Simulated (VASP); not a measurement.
# La2O (P4/nmm) in VASP: notebook

Runs on La2O. Level: PBE. Tasks: relaxation of cell and atoms, single point.

All numbers are computed with VASP 6.6.1; they aren't measurements. Logs are shortened: lines on timing, memory, paths and dates and some standing lists are left out, and cuts for length are marked.

## (1) The cell of the first run

The structure is tetragonal, space group P4/nmm (No. 129). Conventional cell: a = 4.267 Å, b = 4.267 Å, c = 9.569 Å, α = 90.00°, β = 90.00°, γ = 90.00°. La (site symmetry 4mm) has 4 O at 2.41 Å within 3.2 Å. La (site symmetry 4mm) has 13 La at 3.28 to 4.31 Å within 4.4 Å. Within 3.2 Å of O (site symmetry -4m2) lie 4 La at 2.41 Å and 4 O at 3.02 Å.

## (2) Relaxation of cell and atoms, PBE

File INCAR:

```
PREC = Accurate
ENCUT = 600
EDIFF = 1E-6
ISMEAR = 0
SIGMA = 0.1
LREAL = F
LASPH = T
NELM = 100
ALGO = Normal
ISIF = 3
LWAVE = F
LCHARG = F
GGA = PE
IBRION = 2
NSW = 100
EDIFFG = -0.01
```

File KPOINTS:

```
regular mesh
0
Gamma
  8 8 4
```

File POSCAR:

```
La2O
1.0
    4.2673270360      0.0000000000      0.0000000000
    0.0000000000      4.2673270360      0.0000000000
    0.0000000000      0.0000000000      9.5686677825
La O
4 2
Direct
    0.5000000000      0.0000000000      0.8831353159
    0.0000000000      0.5000000000      0.1168646841
    0.5000000000      0.0000000000      0.4323972926
    0.0000000000      0.5000000000      0.5676027074
    0.5000000000      0.5000000000      0.0000000000
    0.0000000000      0.0000000000      0.0000000000
```

Potentials or basis: VASP PAW PBE potentials, release 64 (La, O).

Started as:

```
> cat potpaw_PBE.64/La/POTCAR potpaw_PBE.64/O/POTCAR > POTCAR
> mpirun -np 1 vasp_std > vasp.out
```

OUTCAR:

```text
PREC = Accurate
   ENCUT = 600
   EDIFF = 1E-6
   ISMEAR = 0
   LREAL = F
   LASPH = T
   NELM = 100
   ISIF = 3
   GGA = PE
   IBRION = 2
   NSW = 100
   EDIFFG = -0.01

 ion  position               nearest neighbor table
   1  0.500  0.000  0.883-   5 2.41   6 2.41   5 2.41   6 2.41
   2  0.000  0.500  0.117-   5 2.41   6 2.41   6 2.41   5 2.41
   3  0.500  0.000  0.432-   4 3.28   4 3.28   4 3.28   4 3.28
   4  0.000  0.500  0.568-   3 3.28   3 3.28   3 3.28   3 3.28
   5  0.500  0.500  0.000-   1 2.41   2 2.41   1 2.41   2 2.41
   6  0.000  0.000  0.000-   1 2.41   2 2.41   2 2.41   1 2.41

  LATTYP: Found a simple tetragonal cell.
 ALAT       =     4.2673270360
 C/A-ratio  =     2.2423094602

  Lattice vectors:

 A1 = (   4.2673270360,   0.0000000000,   0.0000000000)
 A2 = (   0.0000000000,   4.2673270360,   0.0000000000)
 A3 = (   0.0000000000,   0.0000000000,   9.5686677825)

Analysis of symmetry for initial positions (statically):
=====================================================================
 Subroutine PRICEL returns:
 Original cell was already a primitive cell.

 Routine SETGRP: Setting up the symmetry group for a
 simple tetragonal supercell.

 Subroutine GETGRP returns: Found 16 space group operations
 (whereof  8 operations were pure point group operations)
 out of a pool of 16 trial point group operations.

The static configuration has the point symmetry D_2d.
 The point group associated with its full space group is D_4h.

Analysis of symmetry for dynamics (positions and initial velocities):
=====================================================================
 Subroutine PRICEL returns:
 Original cell was already a primitive cell.

 Routine SETGRP: Setting up the symmetry group for a
 simple tetragonal supercell.

 Subroutine GETGRP returns: Found 16 space group operations
 (whereof  8 operations were pure point group operations)
 out of a pool of 16 trial point group operations.

The dynamic configuration has the point symmetry D_2d.
 The point group associated with its full space group is D_4h.

 Subroutine INISYM returns: Found 16 space group operations
 (whereof  8 operations are pure point group operations),
 and found     1 'primitive' translations

----------------------------------------------------------------------------------------

                                     Primitive cell

  volume of cell :     174.2462

  direct lattice vectors                    reciprocal lattice vectors
     4.267327036  0.000000000  0.000000000     0.234338730  0.000000000  0.000000000
     0.000000000  4.267327036  0.000000000     0.000000000  0.234338730  0.000000000
     0.000000000  0.000000000  9.568667783     0.000000000  0.000000000  0.104507756

  length of vectors
     4.267327036  4.267327036  9.568667783     0.234338730  0.234338730  0.104507756

  position of ions in fractional coordinates (direct lattice)
     0.500000000  0.000000000  0.883135316
     0.000000000  0.500000000  0.116864684
     0.500000000  0.000000000  0.432397293
     0.000000000  0.500000000  0.567602707
     0.500000000  0.500000000  0.000000000
     0.000000000  0.000000000  0.000000000

  ion indices of the primitive-cell ions
   primitive index   ion index
                 1           1
                 2           2
                 3           3
                 4           4
                 5           5
                 6           6

----------------------------------------------------------------------------------------

 KPOINTS: regular mesh

Automatic generation of k-mesh.
 Grid dimensions read from file:
 generate k-points for:    8    8    4

 Generating k-lattice:

  Cartesian coordinates                     Fractional coordinates (reciprocal lattice)
     0.029292341  0.000000000  0.000000000     0.125000000  0.000000000  0.000000000
     0.000000000  0.029292341  0.000000000     0.000000000  0.125000000  0.000000000
     0.000000000  0.000000000  0.026126939     0.000000000  0.000000000  0.250000000

  Length of vectors
     0.029292341  0.029292341  0.026126939

  Shift w.r.t. Gamma in fractional coordinates (k-lattice)
     0.000000000  0.000000000  0.000000000

 Subroutine IBZKPT returns following result:
 ===========================================

 Found     45 irreducible k-points:

 Following reciprocal coordinates:
            Coordinates               Weight
  0.000000  0.000000  0.000000      1.000000
  0.125000  0.000000  0.000000      4.000000
  0.250000  0.000000  0.000000      4.000000
  0.375000  0.000000  0.000000      4.000000
  0.500000  0.000000  0.000000      2.000000
  0.125000  0.125000  0.000000      4.000000
[... 16 lines left out ...]
  0.375000  0.125000  0.250000     16.000000
  0.500000  0.125000  0.250000      8.000000
 [... further k-points ...]
   k-points           NKPTS =     45   k-points in BZ     NKDIM =     45   number of bands    NBANDS=     33
   number of dos      NEDOS =    301   number of ions     NIONS =      6
   total plane-waves  NPLWV = 103680
   dimension x,y,z NGX =    36 NGY =   36 NGZ =   80
   dimension x,y,z NGXF=    72 NGYF=   72 NGZF=  160
   ions per type =               4   2
   NGX,Y,Z   is equivalent  to a cutoff of  14.02, 14.02, 13.90 a.u.
   NGXF,Y,Z  is equivalent  to a cutoff of  28.05, 28.05, 27.80 a.u.
 SYSTEM =  unknown system
   PREC   = accura    normal or accurate (medium, high low for compatibility)
   ISTART =      0    job   : 0-new  1-cont  2-samecut
   ICHARG =      2    charge: 1-file 2-atom 10-const
   ISPIN  =      1    spin polarized calculation?
   LNONCOLLINEAR =      F non collinear calculations
   LSORBIT =      F    spin-orbit coupling
   LASPH  =      T    aspherical Exc in radial PAW
   ENCUT  =  600.0 eV  44.10 Ry    6.64 a.u.   8.52  8.52 19.11*2*pi/ulx,y,z
   NELM   =    100;   NELMIN=  2; NELMDL= -5     # of ELM steps
   EDIFF  = 0.1E-05   stopping-criterion for ELM
   LREAL  =      F    real-space projection
   EDIFFG = -.1E-01   stopping-criterion for IOM
   NSW    =    100    number of steps for IOM
   IBRION =      2    ionic relax: 0-MD 1-quasi-New 2-CG
   NFREE  =      1    steps in history (QN), initial steepest desc. (CG)
   ISIF   =      3    stress and relaxation
   ISYM   =      2    0-nonsym 1-usesym 2-fastsym
   POTIM  = 0.5000    time-step for ionic-motion
   TEBEG  =    0.0;   TEEND  =   0.0 temperature during run
   PSTRESS=    0.0 pullay stress
   NELECT =      56.0000    total number of electrons
   NUPDOWN=      -1.0000    fix difference up-down
   EMIN   =  10.00;   EMAX   =-10.00  energy-range for DOS
   EFERMI =   0.00;   METHOD = LEGACY
   ISMEAR =     0;   SIGMA  =   0.10  broadening in eV -4-tet -1-fermi 0-gaus
   EFERMI_NEDOS =   21; number of points for ismear=-14 and -15
   IALGO  =     38    algorithm
   IMIX   =      4    mixing-type and parameters
     AMIX     =   0.40;   BMIX     =  1.00
     AMIX_MAG =   1.60;   BMIX_MAG =  1.00
  volume/ion in A,a.u.               =      29.04       195.98
  Fermi-wavevector in a.u.,A,eV,Ry     =   1.121372  2.119086 17.108990  1.257475
  Thomas-Fermi vector in A             =   2.258025
   LORBIT       =      0    0 simple, 1 ext, 2 COOP (PROOUT), +10 PAW based schemes
   GGA     = PE    functional components
   LHFCALC =     F    Hartree Fock is set to
   AEXX    =    0.0000 exact exchange contribution
   IVDW    =     0    specifies the selected vdW correction
   LEPSILON=     F    determine dielectric tensor
   LRPA    =     F    only Hartree local field effects (RPA)
 conjugate gradient relaxation of ions
 non-spin polarized calculation
 Gauss-broadening in eV      SIGMA  =   0.10
  energy-cutoff  :      600.00
  volume of cell :      174.25
 maximum number of plane-waves:      5838
 NGX is ok and might be reduce to    36
   NGX = 17   NGY = 17   NGZ = 39

--------------------------------------- Ionic step        1  -------------------------------------------

 number of electron      56.0000008 magnetization

 Free energy of the ion-electron system (eV)
  ---------------------------------------------------
  ext. energy  EPLUGINS =         0.00000000
  ---------------------------------------------------
  free energy    TOTEN  =       -40.36704516 eV

  energy without entropy =      -40.34818958  energy(sigma->0) =      -40.35761737

------------------------ aborting loop because EDIFF is reached ----------------------------------------

  FORCE on cell =-STRESS in cart. coord.  units (eV):
  Direction    XX          YY          ZZ          XY          YZ          ZX
  --------------------------------------------------------------------------------------
  -------------------------------------------------------------------------------------
  Total       -0.3550523     -0.3550523     -1.0137894      0.0000000      0.0000000      0.0000000
  in kB       -3.2646726     -3.2646726     -9.3216976      0.0000000      0.0000000      0.0000000
  external PRESSURE =      -5.2836809 kB  Pullay stress =       0.0000000 kB
[... 101 lines left out ...]
  FREE ENERGIE OF THE ION-ELECTRON SYSTEM (eV)
  ---------------------------------------------------
  free  energy   TOTEN  =       -40.3755217987 eV

  energy  without entropy=      -40.3575166924  energy(sigma->0) =      -40.36651925

[... ionic steps 4 to 9 ...]

--------------------------------------- Ionic step       10  -------------------------------------------

 number of electron      56.0000011 magnetization

------------------------ aborting loop because EDIFF is reached ----------------------------------------
[... 75 lines left out ...]
--------------------------------------- Ionic step       12  -------------------------------------------

 number of electron      56.0000012 magnetization

 Free energy of the ion-electron system (eV)
  ---------------------------------------------------
  ext. energy  EPLUGINS =         0.00000000
  ---------------------------------------------------
  free energy    TOTEN  =       -40.38430373 eV

  energy without entropy =      -40.36924643  energy(sigma->0) =      -40.37677508

 E-fermi :   7.2290     XC(G=0):  -9.3347

 val. band max:        7.1997155971   @ k =   0.1250   0.1250   0.5000
 cond. band min:       7.2764456712   @ k =   0.2500   0.0000   0.5000
 fundamental gap:      0.0767300741
 Fermi energy:         7.2289763848

 k-point     1 :       0.0000    0.0000    0.0000
  band No.  band energies     occupation
      1     -25.8193      2.00000
      2     -25.7755      2.00000
      3     -25.5705      2.00000
      4     -25.3308      2.00000
      5     -12.6721      2.00000
      6     -11.7959      2.00000
[... 853 lines left out ...]
     32       8.0760      0.00000
     33       8.5787      0.00000

 [... further k-points ...]

------------------------ aborting loop because EDIFF is reached ----------------------------------------

  FORCE on cell =-STRESS in cart. coord.  units (eV):
  Direction    XX          YY          ZZ          XY          YZ          ZX
  --------------------------------------------------------------------------------------
  -------------------------------------------------------------------------------------
  Total        0.0072567      0.0072567      0.0089464      0.0000000      0.0000000      0.0000000
  in kB        0.0677778      0.0677778      0.0835597      0.0000000      0.0000000      0.0000000
  external PRESSURE =       0.0730384 kB  Pullay stress =       0.0000000 kB
[... 21 lines left out ...]
  FREE ENERGIE OF THE ION-ELECTRON SYSTEM (eV)
  ---------------------------------------------------
  free  energy   TOTEN  =       -40.3843037283 eV

  energy  without entropy=      -40.3692464260  energy(sigma->0) =      -40.37677508

 reached required accuracy - stopping structural energy minimisation
```

Wall time 29 min (1 thread of Intel Xeon Platinum 8488C (Sapphire Rapids), shared host); peak memory 0.51 GiB.

What came out:

- Free energy: -40.3843 eV
- Relaxed volume: 28.59 Å³/atom
- Relaxed cell: a = 4.263 Å, b = 4.263 Å, c = 9.441 Å, α = 90.00°, β = 90.00°, γ = 90.00°
- Space group after relaxing (to 0.1 Å): P4/nmm (No. 129)
- Energy gained by relaxing: 2.9 meV/atom
- Ionic steps: 12
- Pressure after relaxing: 0.0 GPa
- Band gap on the k mesh: zero (bands 28 and 29 overlap by 0.33 eV)

Forces in eV/Å, atoms in the order of the input:
```
La   0.000  0.000  0.002
La   0.000  0.000 -0.002
La   0.000  0.000 -0.002
La   0.000  0.000  0.002
O    0.000  0.000  0.000
O    0.000  0.000  0.000
```

The path:
```tsv
step	energy change (eV)	largest force (eV/Å)	pressure (GPa)	volume (Å³)
1	0.0000	0.1850	-0.53	174.25
2	-0.0082	0.1528	0.17	171.84
3	-0.0085	0.1728	0.34	171.28
4	-0.0145	0.0911	0.17	171.08
5	-0.0160	0.0445	0.03	170.92
6	-0.0160	0.0423	0.03	170.91
7	-0.0163	0.0352	0.02	171.03
8	-0.0169	0.0140	-0.01	171.38
9	-0.0170	0.0129	-0.02	171.55
10	-0.0171	0.0191	0.02	171.46
11	-0.0172	0.0235	0.07	171.38
12	-0.0173	0.0022	0.01	171.54
```

Final structure:
```
La O
1.0
     4.26256    0.00000    0.00000
     0.00000    4.26256    0.00000
     0.00000    0.00000    9.44105
La O
4 2
Direct
  0.50000 0.00000 0.88217
  0.00000 0.50000 0.11783
  0.50000 0.00000 0.42726
  0.00000 0.50000 0.57274
  0.50000 0.50000 0.00000
  0.00000 0.00000 0.00000
```

Caveat: spin-orbit coupling is left out, which moves the levels of the heavy elements.

## (3) Single point, PBE

File INCAR:

```
SYSTEM = La2O
ALGO = Normal
EDIFF = 1E-7
ENCUT = 520
GGA = PE
ISIF = 2
ISMEAR = 0
LASPH = .TRUE.
LCHARG = .TRUE.
LELF = .TRUE.
LREAL = .FALSE.
LVHAR = .TRUE.
LWAVE = .FALSE.
NBANDS = 37
NELM = 60
PREC = Accurate
SIGMA = 0.2
```

File KPOINTS:

```
k-points
0
G
  4 4 2
  0 0 0
```

POSCAR is that of step 2.

Potentials or basis: VASP PAW PBE potentials, release 64 (La, O).

Started as:

```
> cat potpaw_PBE.64/La/POTCAR potpaw_PBE.64/O/POTCAR > POTCAR
> mpirun -np 1 vasp_std > vasp.out
```

Wall time 76 s (1 thread of Intel Xeon 6975P-C (Granite Rapids), shared host); peak memory 0.28 GiB.

The run converged. Its results:

| Item | Value |
| --- | --- |
| Free energy | -40.4067 eV |
| Pressure | -0.4 GPa |
| Largest force | 0.058 eV/Å |
| Band gap on the k mesh | zero (bands 28 and 29 overlap by 0.22 eV) |

Forces in eV/Å, atoms in the order of the input:
```
La   0.000  0.000  0.008
La   0.000  0.000 -0.008
La   0.000  0.000 -0.058
La   0.000  0.000  0.058
O    0.000  0.000  0.000
O    0.000  0.000  0.000
```

Levels at points of the mesh, in eV from the Fermi level:
```tsv
k point	band 26	band 27	band 28	band 29	band 30	band 31
(0.00, 0.00, 0.00)	-1.94	-0.55	0.26	0.32	0.69	1.09
(0.50, 0.00, 0.00)	-1.19	-0.59	-0.59	0.46	0.46	1.01
(0.50, 0.50, 0.00)	-0.52	-0.17	-0.17	0.38	0.38	0.73
(0.00, 0.00, 0.50)	-1.92	-0.87	-0.12	0.32	0.95	1.03
(0.50, 0.00, 0.50)	-1.25	-0.28	-0.28	0.42	0.42	0.63
(0.50, 0.50, 0.50)	-0.41	-0.22	-0.22	0.44	0.44	0.48
```

Caveat: the k points lie up to 0.37 Å⁻¹ apart; spin-orbit coupling is left out, which moves the levels of the heavy elements.
